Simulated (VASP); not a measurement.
# Y5Fe14Ni in VASP: further runs

Y5Fe14Ni is run at these levels: PBE; tasks: single point.

Program: VASP 6.6.1. These are calculated values, not measurements. Logs are shortened: lines on timing, memory, paths and dates and some standing lists are left out, and cuts for length are marked.

## 1. The cell of the first run

The cell holds a disordered packing, 20 atoms: a = 6.927 Å, b = 6.923 Å, c = 7.145 Å, α = 86.11°, β = 87.02°, γ = 91.58°.

## 2. Single point, PBE

INCAR

```
PREC     = Accurate       # precision mode
ENCUT    = 520            # plane-wave cutoff, eV
EDIFF    = 1E-7           # SCF threshold, eV
ISMEAR   = -1             # smearing method
SIGMA    = 0.162          # smearing width, eV
LREAL    = Auto         
LASPH    = T              # aspherical terms in the spheres
NELM     = 100            # most SCF steps
ALGO     = Normal         # electronic algorithm
ISIF     = 2              # what is computed and relaxed
LWAVE    = F              # write WAVECAR
LCHARG   = F              # write CHGCAR
GGA      = PE             # functional
NBANDS   = 104            # bands
ISYM     = 0
```

KPOINTS

```
Automatic mesh
0
Gamma
  1 1 1
  0.25 0.25 0.25
```

POSCAR

```
Y5Fe14Ni
1.0
    6.9236040000     -0.0985920000      0.1848830000
   -0.0985920000      6.9182000000      0.2398490000
    0.1848830000      0.2398490000      7.1382230000
Fe Y Ni
14 5 1
Direct
    0.7063560199      0.2635072262      0.3463235647
    0.8010271753      0.4223540143      0.6606003350
    1.0185424553      0.7607248101      1.0126986409
    0.6450067760      0.9740385032      0.3707096362
    0.4933268672      0.5152314966      0.4173982082
    0.1889990328      0.4351876879      0.3130983664
    0.0642675660      0.6061689941      0.6958792115
    0.9393966310     -0.0172144001      0.1732367270
    0.1690856952      0.0655430223      0.9746413780
    0.3496404405      0.6372015379      0.0889104018
    0.8518430772      0.6615600920      0.4041496280
    0.6317085481      0.7982946512      0.1224159927
    0.6685358814      0.5186955632      0.0139197765
    0.4019841439      0.3235800120      0.0609432660
    0.2684920537      0.3397251578      0.7342185365
    0.6181275035      0.1278949662      0.8604975290
    0.5060423977      0.7443897474      0.7134387966
    0.2537776310      0.9355599279      0.3590373567
    0.9513683644      0.9952319277      0.6090072810
    1.0006395144      0.3686973620      0.0686805485
```

Potentials or basis: VASP PAW PBE potentials, release 64 (Fe, Y_sv, Ni).

Command:

```sh
> cat potpaw_PBE.64/Fe/POTCAR potpaw_PBE.64/Y_sv/POTCAR potpaw_PBE.64/Ni/POTCAR > POTCAR
> mpirun -np 1 vasp_std > vasp.out
```

OUTCAR:

```text
PREC = Accurate
   ENCUT = 520
   EDIFF = 1E-7
   ISMEAR = -1
   LREAL = Auto
   LASPH = T
   NELM = 100
   ISIF = 2
   GGA = PE
   ISYM = 0

 ion  position               nearest neighbor table
   1  0.706  0.264  0.346-   4 2.03   5 2.38   2 2.67  20 2.81   8 2.86  13 2.89  11 2.97  14 3.03
                            19 3.14  16 3.73
   2  0.801  0.422  0.661-   7 2.23  11 2.39  16 2.66   1 2.67  13 2.77   5 2.88  17 3.09  19 3.20
                            15 3.37  15 3.72
   3  0.019  0.761  0.013-   8 2.05   9 2.32  10 2.54   7 2.58  20 2.71  12 2.78  13 2.91  11 3.00
                            19 3.27  18 3.31
   4  0.645  0.974  0.371-   1 2.03  12 2.22   8 2.42  11 2.63  18 2.72  19 2.80  17 2.93  16 3.72

   5  0.493  0.515  0.417-   6 2.34   1 2.38  11 2.65  10 2.69  17 2.73  15 2.86   2 2.88  12 2.89
                            14 3.04  13 3.07  18 3.40
   6  0.189  0.435  0.313-  10 2.28  20 2.30   5 2.34  14 2.45  11 2.92  15 3.12  18 3.50  18 3.52

   7  0.064  0.606  0.696-   2 2.23  15 2.37   3 2.58  11 2.63  19 2.86  20 3.04  17 3.19  18 3.39

   8  0.939  0.983  0.173-   3 2.05   9 2.12   4 2.42  12 2.51  18 2.63  11 2.71  20 2.74   1 2.86
                            19 3.13  16 3.36
   9  0.169  0.066  0.975-   8 2.12   3 2.32  14 2.50  15 2.53  20 2.54  18 2.93  19 3.14  16 3.18

  10  0.350  0.637  0.089-  14 2.23  12 2.25   6 2.28  13 2.42   3 2.54   5 2.69  17 2.88  18 2.99
                            20 3.02  15 3.43
  11  0.852  0.662  0.404-   2 2.39   7 2.63   4 2.63   5 2.65   8 2.71  12 2.72  19 2.90   6 2.92
                             1 2.97   3 3.00  17 3.26  18 3.31
  12  0.632  0.798  0.122-  13 2.15   4 2.22  10 2.25   8 2.51  11 2.72   3 2.78  16 2.86   5 2.89
                            17 3.14  18 3.24
  13  0.669  0.519  0.014-  12 2.15  14 2.25  10 2.42  20 2.59   2 2.77  17 2.87   1 2.89   3 2.91
                            16 3.01   5 3.07  15 3.73
  14  0.402  0.324  0.061-  10 2.23  13 2.25   6 2.45   9 2.50  16 2.51  15 2.55  20 2.80   1 3.03
                             5 3.04  18 3.41  17 3.73
  15  0.268  0.340  0.734-   7 2.37   9 2.53  14 2.55   5 2.86  20 2.97  16 3.01   6 3.12  17 3.20
                             2 3.37  19 3.39  10 3.43   2 3.72  13 3.73  18 4.01
  16  0.618  0.128  0.860-  14 2.51   2 2.66  12 2.86  13 3.01  15 3.01  17 3.02  19 3.05   9 3.18
                             8 3.36  20 3.54   4 3.72   1 3.73
  17  0.506  0.744  0.713-   5 2.73  13 2.87  10 2.88   4 2.93  16 3.02   2 3.09  12 3.14   7 3.19
                            15 3.20  11 3.26  18 3.37  19 3.52  14 3.73  19 4.34
  18  0.254  0.936  0.359-   8 2.63   4 2.72  19 2.74   9 2.93  10 2.99  12 3.24   3 3.31  11 3.31
                            17 3.37   7 3.39   5 3.40  14 3.41   6 3.50   6 3.52  15 4.01
  19  0.951  0.995  0.609-  18 2.74   4 2.80   7 2.86  11 2.90  16 3.05   8 3.13   9 3.14   1 3.14
                             2 3.20   3 3.27  15 3.39  17 3.52  17 4.34
  20  0.001  0.369  0.069-   6 2.30   9 2.54  13 2.59   3 2.71   8 2.74  14 2.80   1 2.81  15 2.97
                            10 3.02   7 3.04  16 3.54

IMPORTANT INFORMATION: All symmetrisations will be switched off!
NOSYMM: (Re-)initialisation of all symmetry stuff for point group C_1.

----------------------------------------------------------------------------------------

                                     Primitive cell

  volume of cell :     341.2000

  direct lattice vectors                    reciprocal lattice vectors
     6.923604000 -0.098592000  0.184883000     0.144566624  0.002192602 -0.003818010
    -0.098592000  6.918200000  0.239849000     0.002192602  0.144748104 -0.004920421
     0.184883000  0.239849000  7.138223000    -0.003818010 -0.004920421  0.140355106

  length of vectors
     6.926773741  6.923058512  7.144643928     0.144633653  0.144848305  0.140493215

  position of ions in fractional coordinates (direct lattice)
     0.706356020  0.263507226  0.346323565
     0.801027175  0.422354014  0.660600335
     0.018542455  0.760724810  0.012698641
     0.645006776  0.974038503  0.370709636
     0.493326867  0.515231497  0.417398208
     0.188999033  0.435187688  0.313098366
[... 12 lines left out ...]
     0.951368364  0.995231928  0.609007281
     0.000639514  0.368697362  0.068680548

  ion indices of the primitive-cell ions
   primitive index   ion index
                 1           1
                 2           2
                 3           3
                 4           4
                 5           5
                 6           6
[... 12 lines left out ...]
                19          19
                20          20

----------------------------------------------------------------------------------------

 KPOINTS: Automatic mesh

Automatic generation of k-mesh.
 Grid dimensions read from file:
 generate k-points for:    1    1    1

 Generating k-lattice:

  Cartesian coordinates                     Fractional coordinates (reciprocal lattice)
     0.144566624  0.002192602 -0.003818010     1.000000000 -0.000000000  0.000000000
     0.002192602  0.144748104 -0.004920421     0.000000000  1.000000000  0.000000000
    -0.003818010 -0.004920421  0.140355106     0.000000000  0.000000000  1.000000000

  Length of vectors
     0.144633653  0.144848305  0.140493215

  Shift w.r.t. Gamma in fractional coordinates (k-lattice)
     0.250000000  0.250000000  0.250000000

 Subroutine IBZKPT returns following result:
 ===========================================

 Found      1 irreducible k-points:

 Following reciprocal coordinates:
            Coordinates               Weight
  0.250000  0.250000  0.250000      2.000000
   k-points           NKPTS =      1   k-points in BZ     NKDIM =      1   number of bands    NBANDS=    104
   number of dos      NEDOS =    301   number of ions     NIONS =     20
   total plane-waves  NPLWV = 157464
   dimension x,y,z NGX =    54 NGY =   54 NGZ =   54
   dimension x,y,z NGXF=   108 NGYF=  108 NGZF=  108
   ions per type =              14   5   1
   NGX,Y,Z   is equivalent  to a cutoff of  12.96, 12.97, 12.57 a.u.
   NGXF,Y,Z  is equivalent  to a cutoff of  25.92, 25.93, 25.13 a.u.
 SYSTEM =  unknown system
   PREC   = accura    normal or accurate (medium, high low for compatibility)
   ISTART =      0    job   : 0-new  1-cont  2-samecut
   ICHARG =      2    charge: 1-file 2-atom 10-const
   ISPIN  =      1    spin polarized calculation?
   LNONCOLLINEAR =      F non collinear calculations
   LSORBIT =      F    spin-orbit coupling
   LASPH  =      T    aspherical Exc in radial PAW
   ENCUT  =  520.0 eV  38.22 Ry    6.18 a.u.  12.88 12.87 13.28*2*pi/ulx,y,z
   NELM   =    100;   NELMIN=  2; NELMDL= -5     # of ELM steps
   EDIFF  = 0.1E-06   stopping-criterion for ELM
   LREAL  =      T    real-space projection
   EDIFFG = 0.1E-05   stopping-criterion for IOM
   NSW    =      0    number of steps for IOM
   IBRION =     -1    ionic relax: 0-MD 1-quasi-New 2-CG
   NFREE  =      0    steps in history (QN), initial steepest desc. (CG)
   ISIF   =      2    stress and relaxation
   ISYM   =      0    0-nonsym 1-usesym 2-fastsym
   POTIM  = 0.5000    time-step for ionic-motion
   TEBEG  =    0.0;   TEEND  =   0.0 temperature during run
   PSTRESS=    0.0 pullay stress
   NELECT =     177.0000    total number of electrons
   NUPDOWN=      -1.0000    fix difference up-down
   EMIN   =  10.00;   EMAX   =-10.00  energy-range for DOS
   EFERMI =   0.00;   METHOD = LEGACY
   ISMEAR =    -1;   SIGMA  =   0.16  broadening in eV -4-tet -1-fermi 0-gaus
   EFERMI_NEDOS =   21; number of points for ismear=-14 and -15
   IALGO  =     38    algorithm
   IMIX   =      4    mixing-type and parameters
     AMIX     =   0.40;   BMIX     =  1.00
     AMIX_MAG =   1.60;   BMIX_MAG =  1.00
  volume/ion in A,a.u.               =      17.06       115.13
  Fermi-wavevector in a.u.,A,eV,Ry     =   1.315415  2.485775 23.542402  1.730318
  Thomas-Fermi vector in A             =   2.445600
   LORBIT       =      0    0 simple, 1 ext, 2 COOP (PROOUT), +10 PAW based schemes
   GGA     = PE    functional components
   LHFCALC =     F    Hartree Fock is set to
   AEXX    =    0.0000 exact exchange contribution
   IVDW    =     0    specifies the selected vdW correction
   LEPSILON=     F    determine dielectric tensor
   LRPA    =     F    only Hartree local field effects (RPA)
 non-spin polarized calculation
  energy-cutoff  :      520.00
  volume of cell :      341.20
 maximum number of plane-waves:      9195
 NGX is ok and might be reduce to    54

 number of electron     177.0000005 magnetization

 Free energy of the ion-electron system (eV)
  ---------------------------------------------------
  ext. energy  EPLUGINS =         0.00000000
  ---------------------------------------------------
  free energy    TOTEN  =      -139.23867382 eV

  energy without entropy =     -135.50961197  energy(sigma->0) =     -137.37414289

 E-fermi :   4.0201     XC(G=0): -11.2348

 val. band max:        4.0082373862   @ k =   0.2500   0.2500   0.2500
 cond. band min:       4.0462046307   @ k =   0.2500   0.2500   0.2500
 fundamental gap:      0.0379672446
 Fermi energy:         4.0201387395

 k-point     1 :       0.2500    0.2500    0.2500
  band No.  band energies     occupation
      1     -38.3178      2.00000
      2     -38.1211      2.00000
      3     -38.0796      2.00000
      4     -38.0165      2.00000
      5     -37.5070      2.00000
      6     -19.1942      2.00000
[... 92 lines left out ...]
     99       4.4885      0.10517
    100       4.5430      0.07627
 [bands above 100 left out]

------------------------ aborting loop because EDIFF is reached ----------------------------------------

  FORCE on cell =-STRESS in cart. coord.  units (eV):
  Direction    XX          YY          ZZ          XY          YZ          ZX
  --------------------------------------------------------------------------------------
  -------------------------------------------------------------------------------------
  Total      -13.5533541     -8.1003050    -20.5086242     -1.6025286      2.2920097     -3.9240370
  in kB      -63.6426702    -38.0367129    -96.3026271     -7.5250156     10.7626215    -18.4261542
  external PRESSURE =     -65.9940034 kB  Pullay stress =       0.0000000 kB

 VOLUME and BASIS-vectors are now :
 -----------------------------------------------------------------------------
  energy-cutoff  :      520.00
  volume of cell :      341.20
      direct lattice vectors                 reciprocal lattice vectors
     6.923604000 -0.098592000  0.184883000     0.144566624  0.002192602 -0.003818010
    -0.098592000  6.918200000  0.239849000     0.002192602  0.144748104 -0.004920421
     0.184883000  0.239849000  7.138223000    -0.003818010 -0.004920421  0.140355106

 POSITION                                       TOTAL-FORCE (eV/Angst)
 -----------------------------------------------------------------------------------
      4.92858      1.83642      2.66593         0.295836      1.717317      0.023653
      5.62649      3.00140      4.96491         0.112243      0.867176     -0.877049
      0.05573      5.26406      0.27653         0.552395     -2.395933     -0.506504
      4.43828      6.76392      2.99908         0.379072     -0.942317      0.342322
      3.44197      3.61595      3.19427         0.390202     -0.099715     -1.630353
      1.32354      3.06718      2.37429        -0.268798      0.532466      1.137249
[... 12 lines left out ...]
      6.60137      6.93749      4.76183        -1.327310      0.122865      1.099436
     -0.01923      2.56713      0.57881        -0.368337     -0.282006     -0.325134
 -----------------------------------------------------------------------------------
    total drift:                                0.000231     -0.000725     -0.000600

  FREE ENERGIE OF THE ION-ELECTRON SYSTEM (eV)
  ---------------------------------------------------
  free  energy   TOTEN  =      -139.2386738218 eV

  energy  without entropy=     -135.5096119673  energy(sigma->0) =     -137.37414289
```

It took 9.5 min on 1 thread of Intel Xeon Platinum 8259CL at 2.50GHz (Skylake/Cascade Lake), shared host; peak memory 0.42 GiB.

What came out:

```yaml
Free_energy: -139.2387 eV
Pressure: -6.6 GPa
Largest_force: 2.868 eV/Å
Band_gap_on_the_k_mesh: zero (an odd number of electrons rules out a gap without spin polarisation)
```

Forces in eV/Å, atoms in the order of the input:
```
Fe   0.296  1.717  0.024
Fe   0.112  0.867 -0.877
Fe   0.552 -2.396 -0.507
Fe   0.379 -0.942  0.342
Fe   0.390 -0.100 -1.630
Fe  -0.269  0.532  1.137
Fe  -1.498  1.737 -0.021
Fe  -2.040  1.345  0.742
Fe   0.795  0.023 -0.011
Fe  -1.366  0.539 -0.306
Fe  -0.013 -0.266 -0.677
Fe   0.513 -0.033  0.830
Fe   1.426 -0.915 -0.303
Fe  -0.737 -0.523  2.690
Y   -0.174 -0.242 -1.750
Y    1.164  0.078  1.375
Y    0.083 -0.822  0.090
Y    2.082 -0.441 -1.922
Y   -1.327  0.123  1.099
Ni  -0.368 -0.282 -0.325
```

Caveat: the k points lie up to 0.91 Å⁻¹ apart, too coarse for converged energies and pressures of a metal; the atoms stand as in a frame of molecular dynamics; the run has no spin polarisation. Spin polarisation is off, so any magnetic state and its effect on volume and gap are missing.

## 3. Single point, PBE

INCAR

```
  PREC = Accurate
  ENCUT = 520
  EDIFF = 1E-7
  ISMEAR = -1
  SIGMA = 0.162
  LREAL = Auto
  LASPH = True
  NELM = 80
  ALGO = Normal
  ISIF = 2
  LWAVE = False
  LCHARG = True
  GGA = PE
  LELF = True
  LVHAR = True
  ISYM = 0
  NBANDS = 104
```

KPOINTS is that of step 2.

POSCAR

```
Y5Fe14Ni
1.0
    6.9236040000     -0.0985920000      0.1848830000
   -0.0985920000      6.9182000000      0.2398490000
    0.1848830000      0.2398490000      7.1382230000
Fe Y Ni
14 5 1
Direct
    0.7278422258      0.3163370663      0.3153289294
    0.8279453787      0.4855120080      0.6186543072
    0.9853524168      0.7350094698      1.0094282292
    0.6295526579      0.9985934559      0.3897060619
    0.5371706793      0.5981737336      0.3736151002
    0.1885977432      0.5076519736      0.3010408424
    0.0435918021      0.6612917123      0.6979911472
    0.9168830817     -0.0316632539      0.2324923591
    0.1369041767      0.0663915931      0.9830615810
    0.3269840187      0.6401474224      0.0505322536
    0.8535168210      0.7277873104      0.4017434298
    0.6388675926      0.7566290822      0.0997082207
    0.7193281389      0.4690358114      0.0229496452
    0.4430992355      0.3375989600      0.0967688613
    0.3150528003      0.3077998589      0.6815108753
    0.6224581947      0.0750174627      0.9022034193
    0.5183670995      0.7087288731      0.7030580053
    0.2855746206      0.9462261656      0.3200118164
    0.9174523741      1.0069848701      0.6360115590
    0.9782383123      0.3261772500      0.1224437901
```

Potentials or basis: VASP PAW PBE potentials, release 64 (Fe, Y_sv, Ni).

Command:

```sh
> cat potpaw_PBE.64/Fe/POTCAR potpaw_PBE.64/Y_sv/POTCAR potpaw_PBE.64/Ni/POTCAR > POTCAR
> mpirun -np 1 vasp_std > vasp.out
```

Wall time 9.3 min (1 thread of Intel Xeon Platinum 8259CL at 2.50GHz (Skylake/Cascade Lake), shared host); peak memory 0.42 GiB.

Results (log left out):

```
Free energy            : -140.3257 eV
Pressure               : -4.3 GPa
Largest force          : 2.789 eV/Å
Band gap on the k mesh : zero (an odd number of electrons rules out a gap without spin polarisation)
```

Forces on the atoms (eV/Å):
```
Fe  -1.216 -0.259  1.715
Fe  -0.560 -1.861 -0.396
Fe   0.516  0.024  0.082
Fe   0.444  0.305  0.175
Fe  -0.407 -1.445 -0.701
Fe  -0.315  0.354  0.694
Fe   1.125 -0.362  0.778
Fe  -0.381  1.666 -2.203
Fe   0.152 -0.652 -0.207
Fe  -0.545  0.241  0.104
Fe   0.148 -1.573 -0.255
Fe   0.480 -0.421  0.592
Fe  -0.305  0.850 -1.413
Fe  -0.966  0.217  0.853
Y   -0.487  0.595 -0.480
Y   -0.570  1.238  2.236
Y   -0.299  0.503  0.329
Y   -0.386 -0.140 -0.512
Y    1.062  1.033 -0.470
Ni   2.509 -0.311 -0.922
```

Stress tensor (GPa, compression positive):
```
-3.09  0.23 -2.35
 0.23 -2.88  0.11
-2.35  0.11 -6.81
```

Levels at points of the mesh, in eV from the Fermi level:
```tsv
k point	band 85	band 86	band 87	band 88	band 89	band 90	band 91	band 92	band 93	band 94
(0.25, 0.25, 0.25)	-0.19	-0.11	-0.08	-0.04	-0.01	0.02	0.09	0.11	0.21	0.24
```

Caveat: the k points lie up to 0.91 Å⁻¹ apart, too coarse for converged energies and pressures of a metal; the atoms stand as in a frame of molecular dynamics; the run has no spin polarisation.

(Part 1 of 2 ends here.)

The gap in the log of VASP goes by the Fermi energy; the results here count the filled bands.